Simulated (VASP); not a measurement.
Set up this calculation in VASP 6.6.1, as the native input.

```
Task                   : single point
Functional             : LDA
Potentials or basis    : VASP PAW LDA potentials, release 64 (Se, Bi_d)
Cutoff                 : 400 eV
k mesh                 : 12 × 12 × 1
Occupations            : gaussian, width 0.03 eV
Spin                   : no spin polarisation
Dipole correction      : yes
Further INCAR settings : ALGO = Normal; EDIFF = 1e-06; NBANDS = 32; NELMDL = -8
```

The structure of Bi2Se3 lies in POSCAR:

```
Bi2Se3
1.0
    4.1400000000      0.0000000000      0.0000000000
   -2.0700000000      3.5853451717      0.0000000000
    0.0000000000      0.0000000000     21.0200000000
Se Bi
3 2
Direct
    0.6666670000      0.3333330000      0.3330161751
    0.0000000000      0.0000000000      0.5000000000
    0.3333330000      0.6666670000      0.6669838249
    0.3333330000      0.6666670000      0.4081826832
    0.6666670000      0.3333330000      0.5918173168
```

These files were run (other wordings do the same):

INCAR

```
SYSTEM = Bi2Se3
PREC     = Accurate       ! precision mode
ENCUT    = 400            ! plane-wave cutoff, eV
EDIFF    = 1E-6           ! SCF threshold, eV
ISMEAR   = 0              ! smearing method
SIGMA    = 0.03           ! smearing width, eV
LREAL    = .FALSE.        ! projectors in reciprocal space
LASPH    = .TRUE.         ! aspherical terms in the spheres
NELM     = 120            ! most SCF steps
ALGO     = Normal         ! electronic algorithm
ISIF     = 2              ! what is computed and relaxed
LWAVE    = .FALSE.        ! write WAVECAR
LCHARG   = .TRUE.         ! write CHGCAR
LDIPOL   = .TRUE.       
IDIPOL   = 3            
DIPOL    = 0.5 0.5 0.500
GGA      = CA             ! functional
LELF     = .TRUE.         ! ELF
LVHAR    = .TRUE.       
LVACPOTAV= .TRUE.       
NBANDS   = 32             ! bands
GGA_COMPAT= .FALSE.      
NELMDL   = -8
```

KPOINTS

```
Automatic mesh
0
G
  12 12 1
  0 0 0
```

Potentials or basis: VASP PAW LDA potentials, release 64 (Se, Bi_d).

Launch:

```sh
$ cat potpaw_LDA.64/Se/POTCAR potpaw_LDA.64/Bi_d/POTCAR > POTCAR
$ mpirun -np 1 vasp_std > vasp.out
```

Results of the run:

- Largest force: 0.368 eV/Å
- Band gap on the k mesh: 0.78 eV (least direct gap 1.18 eV)

Caveat: spin-orbit coupling is left out, which moves the levels of the heavy elements.

Wall time 3.4 min on 1 thread of Intel Xeon 8481C (shared host), peak memory 0.31 GiB.
